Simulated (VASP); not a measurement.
# Hf2H5 (P-62m) in VASP: relaxation of cell and atoms with PBE

Aim: the relaxation of cell and atoms of Hf2H5 with PBE.

Everything below comes from runs of VASP 6.6.1. Logs are shortened: lines on timing, memory, paths and dates and some standing lists are left out, and cuts for length are marked.

## 1. The cell of the first run

The structure is hexagonal, space group P-62m (No. 189). Conventional cell: a = 4.294 Å, b = 4.294 Å, c = 5.760 Å, α = 90.00°, β = 90.00°, γ = 120.00°. Within 2.3 Å of Hf (site symmetry -6) lie 3 H at 1.75 Å. Within 2.1 Å of H (site symmetry m2m) lie 2 H at 1.57 Å and 2 Hf at 1.75 Å. Within 3.4 Å of H (site symmetry -6) lie 9 H at 2.48 to 3.37 Å and 2 Hf at 2.88 Å.

The cell was generated, and may not be a known phase.

## 2. Relaxation of cell and atoms, PBE

INCAR

```
PREC     = Accurate       # precision mode
ENCUT    = 500            # plane-wave cutoff, eV
EDIFF    = 1E-7           # SCF threshold, eV
ISMEAR   = 0              # smearing method
SIGMA    = 0.2            # smearing width, eV
LREAL    = False          # projectors in reciprocal space
LASPH    = True           # aspherical terms in the spheres
NELM     = 120            # most SCF steps
ALGO     = Normal         # electronic algorithm
ISIF     = 3              # what is computed and relaxed
LWAVE    = False          # write WAVECAR
LCHARG   = False          # write CHGCAR
GGA      = PE             # functional
IBRION   = 2              # ionic algorithm
NSW      = 36             # ionic steps
EDIFFG   = -0.08          # ionic threshold
GGA_COMPAT= False        
NELMIN   = 4
```

KPOINTS

```
Automatic mesh
0
Gamma
  4 4 3
```

POSCAR

```
Hf2H5
1.0
    4.2941915200      0.0000000000      0.0000000000
   -2.1470957600      3.7188789400      0.0000000000
    0.0000000000      0.0000000000      5.7600712400
Hf H
2 5
Direct
    0.3333333300      0.6666666700      0.0000000000
    0.6666666700      0.3333333300      0.0000000000
    0.2111356000      0.0000000000      0.0000000000
    0.0000000000      0.2111356000      0.0000000000
    0.7888644000      0.7888644000      0.0000000000
    0.3333333300      0.6666666700      0.5000000000
    0.6666666700      0.3333333300      0.5000000000
```

Potentials or basis: VASP PAW PBE potentials, release 64 (Hf_pv, H).

The run is started by

```bash
$ cat potpaw_PBE.64/Hf_pv/POTCAR potpaw_PBE.64/H/POTCAR > POTCAR
$ mpirun -np 1 vasp_std > vasp.out
```

OUTCAR:

```text
PREC = Accurate
   ENCUT = 500
   EDIFF = 1E-7
   ISMEAR = 0
   LREAL = False
   LASPH = True
   NELM = 120
   ISIF = 3
   GGA = PE
   IBRION = 2
   NSW = 36
   EDIFFG = -0.08
   NELMIN = 4

 ion  position               nearest neighbor table
   1  0.333  0.667  0.000-   3 1.75   4 1.75   5 1.75   2 2.48   2 2.48   2 2.48
   2  0.667  0.333  0.000-   4 1.75   3 1.75   5 1.75   1 2.48   1 2.48   1 2.48
   3  0.211  0.000  0.000-   1 1.75   2 1.75
   4  0.000  0.211  0.000-   2 1.75   1 1.75
   5  0.789  0.789  0.000-   2 1.75   1 1.75
   6  0.333  0.667  0.500-
   7  0.667  0.333  0.500-

  LATTYP: Found a hexagonal cell.
 ALAT       =     4.2941915200
 C/A-ratio  =     1.3413633773

  Lattice vectors:

 A1 = (   4.2941915200,   0.0000000000,   0.0000000000)
 A2 = (  -2.1470957600,   3.7188789400,   0.0000000000)
 A3 = (   0.0000000000,   0.0000000000,   5.7600712400)

Analysis of symmetry for initial positions (statically):
=====================================================================
 Subroutine PRICEL returns:
 Original cell was already a primitive cell.

 Routine SETGRP: Setting up the symmetry group for a
 hexagonal supercell.

 Subroutine GETGRP returns: Found 12 space group operations
 (whereof 12 operations were pure point group operations)
 out of a pool of 24 trial point group operations.

The static configuration has the point symmetry D_3h.

Analysis of symmetry for dynamics (positions and initial velocities):
=====================================================================
 Subroutine PRICEL returns:
 Original cell was already a primitive cell.

 Routine SETGRP: Setting up the symmetry group for a
 hexagonal supercell.

 Subroutine GETGRP returns: Found 12 space group operations
 (whereof 12 operations were pure point group operations)
 out of a pool of 24 trial point group operations.

The dynamic configuration has the point symmetry D_3h.

 Subroutine INISYM returns: Found 12 space group operations
 (whereof 12 operations are pure point group operations),
 and found     1 'primitive' translations

----------------------------------------------------------------------------------------

                                     Primitive cell

  volume of cell :      91.9859

  direct lattice vectors                    reciprocal lattice vectors
     4.294191520  0.000000000  0.000000000     0.232872706  0.134449120  0.000000000
    -2.147095760  3.718878940  0.000000000     0.000000000  0.268898240  0.000000000
     0.000000000  0.000000000  5.760071240     0.000000000  0.000000000  0.173608964

  length of vectors
     4.294191520  4.294191516  5.760071240     0.268898239  0.268898240  0.173608964

  position of ions in fractional coordinates (direct lattice)
     0.333333330  0.666666670  0.000000000
     0.666666670  0.333333330  0.000000000
     0.211135600  0.000000000  0.000000000
     0.000000000  0.211135600  0.000000000
     0.788864400  0.788864400  0.000000000
     0.333333330  0.666666670  0.500000000
     0.666666670  0.333333330  0.500000000

  ion indices of the primitive-cell ions
   primitive index   ion index
                 1           1
                 2           2
                 3           3
                 4           4
                 5           5
                 6           6
                 7           7

----------------------------------------------------------------------------------------

 KPOINTS: Automatic mesh

Automatic generation of k-mesh.
 Grid dimensions read from file:
 generate k-points for:    4    4    3

 Generating k-lattice:

  Cartesian coordinates                     Fractional coordinates (reciprocal lattice)
     0.058218177  0.033612280  0.000000000     0.250000000  0.000000000  0.000000000
     0.000000000  0.067224560  0.000000000     0.000000000  0.250000000  0.000000000
     0.000000000  0.000000000  0.057869655     0.000000000  0.000000000  0.333333333

  Length of vectors
     0.067224560  0.067224560  0.057869655

  Shift w.r.t. Gamma in fractional coordinates (k-lattice)
     0.000000000  0.000000000  0.000000000

 Subroutine IBZKPT returns following result:
 ===========================================

 Found      8 irreducible k-points:

 Following reciprocal coordinates:
            Coordinates               Weight
  0.000000  0.000000  0.000000      1.000000
  0.250000 -0.000000  0.000000      6.000000
  0.500000 -0.000000  0.000000      3.000000
  0.250000  0.250000  0.000000      6.000000
  0.000000  0.000000  0.333333      2.000000
  0.250000 -0.000000  0.333333     12.000000
  0.500000 -0.000000  0.333333      6.000000
  0.250000  0.250000  0.333333     12.000000
   k-points           NKPTS =      8   k-points in BZ     NKDIM =      8   number of bands    NBANDS=     16
   number of dos      NEDOS =    301   number of ions     NIONS =      7
   total plane-waves  NPLWV =  43008
   dimension x,y,z NGX =    32 NGY =   32 NGZ =   42
   dimension x,y,z NGXF=    64 NGYF=   64 NGZF=   84
   ions per type =               2   5
   NGX,Y,Z   is equivalent  to a cutoff of  12.39, 12.39, 12.12 a.u.
   NGXF,Y,Z  is equivalent  to a cutoff of  24.78, 24.78, 24.24 a.u.
 SYSTEM =  unknown system
   PREC   = accura    normal or accurate (medium, high low for compatibility)
   ISTART =      0    job   : 0-new  1-cont  2-samecut
   ICHARG =      2    charge: 1-file 2-atom 10-const
   ISPIN  =      1    spin polarized calculation?
   LNONCOLLINEAR =      F non collinear calculations
   LSORBIT =      F    spin-orbit coupling
   LASPH  =      T    aspherical Exc in radial PAW
   ENCUT  =  500.0 eV  36.75 Ry    6.06 a.u.   7.83  7.83 10.50*2*pi/ulx,y,z
   NELM   =    120;   NELMIN=  4; NELMDL= -5     # of ELM steps
   EDIFF  = 0.1E-06   stopping-criterion for ELM
   LREAL  =      F    real-space projection
   EDIFFG = -.8E-01   stopping-criterion for IOM
   NSW    =     36    number of steps for IOM
   IBRION =      2    ionic relax: 0-MD 1-quasi-New 2-CG
   NFREE  =      1    steps in history (QN), initial steepest desc. (CG)
   ISIF   =      3    stress and relaxation
   ISYM   =      2    0-nonsym 1-usesym 2-fastsym
   POTIM  = 0.5000    time-step for ionic-motion
   TEBEG  =    0.0;   TEEND  =   0.0 temperature during run
   PSTRESS=    0.0 pullay stress
   NELECT =      25.0000    total number of electrons
   NUPDOWN=      -1.0000    fix difference up-down
   EMIN   =  10.00;   EMAX   =-10.00  energy-range for DOS
   EFERMI =   0.00;   METHOD = LEGACY
   ISMEAR =     0;   SIGMA  =   0.20  broadening in eV -4-tet -1-fermi 0-gaus
   EFERMI_NEDOS =   21; number of points for ismear=-14 and -15
   IALGO  =     38    algorithm
   IMIX   =      4    mixing-type and parameters
     AMIX     =   0.40;   BMIX     =  1.00
     AMIX_MAG =   1.60;   BMIX_MAG =  1.00
  volume/ion in A,a.u.               =      13.14        88.68
  Fermi-wavevector in a.u.,A,eV,Ry     =   1.060428  2.003918 15.299845  1.124507
  Thomas-Fermi vector in A             =   2.195808
   LORBIT       =      0    0 simple, 1 ext, 2 COOP (PROOUT), +10 PAW based schemes
   GGA     = PE    functional components
   LHFCALC =     F    Hartree Fock is set to
   AEXX    =    0.0000 exact exchange contribution
   IVDW    =     0    specifies the selected vdW correction
   LEPSILON=     F    determine dielectric tensor
   LRPA    =     F    only Hartree local field effects (RPA)
 conjugate gradient relaxation of ions
 non-spin polarized calculation
 Gauss-broadening in eV      SIGMA  =   0.20
  energy-cutoff  :      500.00
  volume of cell :       91.99
 maximum number of plane-waves:      2355
 NGX is ok and might be reduce to    32

--------------------------------------- Ionic step        1  -------------------------------------------

 number of electron      24.9999999 magnetization

 Free energy of the ion-electron system (eV)
  ---------------------------------------------------
  ext. energy  EPLUGINS =         0.00000000
  ---------------------------------------------------
  free energy    TOTEN  =       -26.43701424 eV

  energy without entropy =      -26.36601385  energy(sigma->0) =      -26.40151405

------------------------ aborting loop because EDIFF is reached ----------------------------------------

  FORCE on cell =-STRESS in cart. coord.  units (eV):
  Direction    XX          YY          ZZ          XY          YZ          ZX
  --------------------------------------------------------------------------------------
  -------------------------------------------------------------------------------------
  Total       19.0142927     19.0142927    -12.2563442      0.0000000     -0.0000000      0.0000000
  in kB      331.1840803    331.1840794   -213.4765744      0.0000000     -0.0000000      0.0000000
  external PRESSURE =     149.6305284 kB  Pullay stress =       0.0000000 kB
[... 104 lines left out ...]
  FREE ENERGIE OF THE ION-ELECTRON SYSTEM (eV)
  ---------------------------------------------------
  free  energy   TOTEN  =       -30.7277483331 eV

  energy  without entropy=      -30.5873669450  energy(sigma->0) =      -30.65755764

 E-fermi :   2.1535     XC(G=0): -10.1934

 val. band max:        2.1157016622   @ k =   0.5000  -0.0000   0.0000
 cond. band min:       2.1545940442   @ k =   0.5000  -0.0000   0.3333
 fundamental gap:      0.0388923820
 Fermi energy:         2.1534507162

 k-point     1 :       0.0000    0.0000    0.0000
  band No.  band energies     occupation
      1     -27.7555      2.00000
      2     -27.7555      2.00000
      3     -27.4617      2.00000
      4     -27.4617      2.00000
      5     -27.0816      2.00000
      6     -27.0471      2.00000
[... 8 lines left out ...]
     15       6.2978      0.00000
     16       6.2978      0.00000
[... 116 lines left out ...]
  band No.  band energies     occupation
      1     -31.0468      2.00000
      2     -31.0244      2.00000
      3     -27.4135      2.00000
      4     -27.3051      2.00000
      5     -27.2057      2.00000
      6     -27.0941      2.00000
[... 8 lines left out ...]
     15       3.2862      0.00000
     16       4.1650      0.00000

[... ionic steps 4 to 17 ...]

--------------------------------------- Ionic step       18  -------------------------------------------

 number of electron      25.0000008 magnetization

------------------------ aborting loop because EDIFF is reached ----------------------------------------

  FORCE on cell =-STRESS in cart. coord.  units (eV):
  Direction    XX          YY          ZZ          XY          YZ          ZX
  --------------------------------------------------------------------------------------
  -------------------------------------------------------------------------------------
  Total       -0.5679886     -0.5679886      0.4753546      0.0000000      0.0000000      0.0000000
  in kB       -9.4300122     -9.4300122      7.8920590      0.0000000      0.0000000      0.0000000
  external PRESSURE =      -3.6559885 kB  Pullay stress =       0.0000000 kB
[... 67 lines left out ...]
  energy  without entropy=      -34.8521551344  energy(sigma->0) =      -34.88909049

--------------------------------------- Ionic step       20  -------------------------------------------

 number of electron      25.0000008 magnetization

 Free energy of the ion-electron system (eV)
  ---------------------------------------------------
  ext. energy  EPLUGINS =         0.00000000
  ---------------------------------------------------
  free energy    TOTEN  =       -34.93555932 eV

  energy without entropy =      -34.86261983  energy(sigma->0) =      -34.89908957

 E-fermi :   1.0121     XC(G=0):  -8.4987

 val. band max:        0.9870171651   @ k =   0.2500   0.2500   0.0000
 cond. band min:       1.0835221490   @ k =   0.2500  -0.0000   0.0000
 fundamental gap:      0.0965049840
 Fermi energy:         1.0120502882

 k-point     1 :       0.0000    0.0000    0.0000
  band No.  band energies     occupation
      1     -30.2858      2.00000
      2     -30.2858      2.00000
      3     -30.0149      2.00000
      4     -29.9890      2.00000
      5     -29.9890      2.00000
      6     -29.9558      2.00000
[... 8 lines left out ...]
     15       2.6865      0.00000
     16       4.3521      0.00000
[... 165 lines left out ...]
  FREE ENERGIE OF THE ION-ELECTRON SYSTEM (eV)
  ---------------------------------------------------
  free  energy   TOTEN  =       -34.9355593154 eV

  energy  without entropy=      -34.8626198311  energy(sigma->0) =      -34.89908957

 reached required accuracy - stopping structural energy minimisation
```

Run time: 4 min. Hardware: 1 thread of Intel Xeon 8481C, shared host; peak memory 0.2 GiB.

Results:

| Quantity | Value |
| --- | --- |
| Free energy | -34.9356 eV |
| Relaxed volume | 13.78 Å³/atom |
| Relaxed cell | a = 5.490 Å, b = 5.490 Å, c = 3.695 Å, α = 90.00°, β = 90.00°, γ = 120.00° |
| Space group after relaxing (to 0.1 Å) | P-62m (No. 189) |
| Pressure after relaxing | 0.6 GPa |
| Largest force after relaxing | 0.021 eV/Å |
| Band gap on the k mesh | zero (an odd number of electrons rules out a gap without spin polarisation) |

Forces in eV/Å, atoms in the order of the input:
```
Hf   0.000  0.000  0.000
Hf   0.000  0.000  0.000
H    0.021  0.000  0.000
H   -0.011  0.018  0.000
H   -0.011 -0.018  0.000
H    0.000  0.000  0.000
H    0.000  0.000  0.000
```

Final structure:
```
Hf H
1.0
     5.49002    0.00000    0.00000
    -2.74501    4.75449    0.00000
     0.00000    0.00000    3.69527
Hf H
2 5
Direct
  0.33333 0.66667 0.00000
  0.66667 0.33333 0.00000
  0.30017 0.00000 0.00000
  0.00000 0.30017 0.00000
  0.69983 0.69983 0.00000
  0.33333 0.66667 0.50000
  0.66667 0.33333 0.50000
```

Levels at points of the mesh, in eV from the Fermi level:
```csv
k point,band 10,band 11,band 12,band 13,band 14,band 15
"(0.00, 0.00, 0.00)",-4.17,-4.17,0.16,0.16,1.67,1.67
"(0.50, 0.00, 0.00)",-4.70,-4.33,-0.58,0.18,1.44,1.55
```

Caveat: the k points lie up to 0.57 Å⁻¹ apart in the final cell, too coarse for converged energies and pressures of a metal; a cell axis changed by over 15 % at a fixed basis, so the end point is rough; spin-orbit coupling is left out, which moves the levels of the heavy elements; an odd number of electrons without spin polarisation forces a metal; a magnetic or distorted state may lie lower.

The gap in the log of VASP goes by the Fermi energy; the results here count the filled bands.